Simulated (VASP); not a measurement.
Here is a VASP 6.6.1 calculation.

The input INCAR:

```
SYSTEM = WSe2
PREC = Accurate
ENCUT = 400
EDIFF = 1E-6
ISMEAR = 0
SIGMA = 0.03
LREAL = .False.
LASPH = .True.
NELM = 120
ALGO = Normal
ISIF = 2
LWAVE = .False.
LCHARG = .False.
LDIPOL = .True.
IDIPOL = 3
DIPOL = 0.5 0.5 0.284
GGA = PS
IVDW = 13
NBANDS = 20
GGA_COMPAT = .False.
NELMDL = -8
```

KPOINTS

```
Automatic mesh
0
Gamma
  12 12 1
  0 0 0
```

POSCAR

```
WSe2
1.0
    3.2499136532      0.0000000000      0.0000000000
   -1.6249568266      2.8145077838      0.0000000000
    0.0000000000      0.0000000000     30.5199999966
Se W
2 1
Direct
    0.6666666667      0.3333333333      0.2294236823
    0.6666666667      0.3333333333      0.3393836572
    0.3333333333      0.6666666667      0.2844036698
```

Potentials or basis: VASP PAW PBE potentials, release 64 (Se, W_sv).

Run with:

```sh
$ cat potpaw_PBE.64/Se/POTCAR potpaw_PBE.64/W_sv/POTCAR > POTCAR
$ mpirun -np 1 vasp_std > vasp.out
```

Task: Predict the band gap on the k mesh.

Result: 1.66 eV (least direct gap 1.77 eV).

Task: Predict the largest force.

Result: 0.062 eV/Å.

Task: Predict the dispersion energy per atom.

Result: -0.194 eV.

Forces on the atoms (eV/Å):
```
Se   0.000  0.000 -0.062
Se   0.000  0.000  0.062
W    0.000  0.000  0.000
```

Caveat: the PAW data sets were made with another functional, which shifts forces and pressure a little; spin-orbit coupling is left out, which moves the levels of the heavy elements.

The PBEsol+D4 single point behind this (3 atoms in its input) needed 1.7 min on one MPI rank of Intel Xeon (Emerald Rapids). The host was shared, so the time is rough.
